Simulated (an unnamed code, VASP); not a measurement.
**One calculation of ScSbS3, two programs**

```xyz
5
Lattice="4.1188 0.0000 0.0000 -2.0594 3.5670 0.0000 0.0000 0.0000 7.9259" Properties=species:S:1:pos:R:3 pbc="T T T"
Sc    0.0000    2.3780    3.9629
Sb    2.0594    1.1890    0.0000
S     0.0000    0.0000    6.3119
S     0.0000    0.0000    1.6139
S     2.0594    1.1890    3.9629
```

Change from the starting cell: species swapped into the GaNi3As type (P-6m2, No. 187).

Alike in both runs: functional PBE; k mesh 12 × 12 × 6; occupations gaussian, width 0.02 eV; no spin polarisation.

The unnamed code relaxed the structure, and its values are those at the end. VASP's run is a single point on that final structure, the one shown.

```csv
,VASP,unnamed code
version,VASP 6.6.1,unnamed code
potentials or method,"VASP PAW PBE potentials, release 64 (Sc_sv, Sb, S)","scalar-relativistic, plane waves, PAW"
plane-wave cutoff (eV),520,420
valence electrons in the cell,34,44
```

```tsv
	VASP	unnamed code	unnamed code less VASP
gap on the k mesh at the Fermi level (eV)	0.42	0.42	+0.001
least direct gap on the mesh (eV)	0.77	0.77	-0.003
pressure (GPa)	0.0	0.0	+0.04
rms of the force components (eV/Å)	0.004	0.003	-0.0005
```

With one functional, cell and mesh, what is left measures potentials, basis and numerics. VASP's potentials hold 34 valence electrons a cell and the unnamed code's 44, so a difference there can come from the potentials and not from the codes.

Neither program's run includes spin-orbit coupling.

Cost of the runs:

|  | unnamed code | VASP |
| --- | --- | --- |
| wall time | 119 s | not given |
| run on | 1 thread | 1 core |
| processor | Intel Xeon at 2.5 GHz (Skylake/Cascade Lake) | Intel Xeon 6975P-C (Granite Rapids) |
| launch command | `dft run input.yaml --threads 1 --pin off --max-ram 2560MiB --backend cpu --events-out ev --progress --plain --runs-dir out` | `mpirun -np 1 vasp_std > vasp.out` |

Each run was timed once on a host shared with other jobs, which can slow it. The unnamed code's time covers its whole relaxation, of 3 steps. The unnamed code was a development build. These times show the scale of the cost.
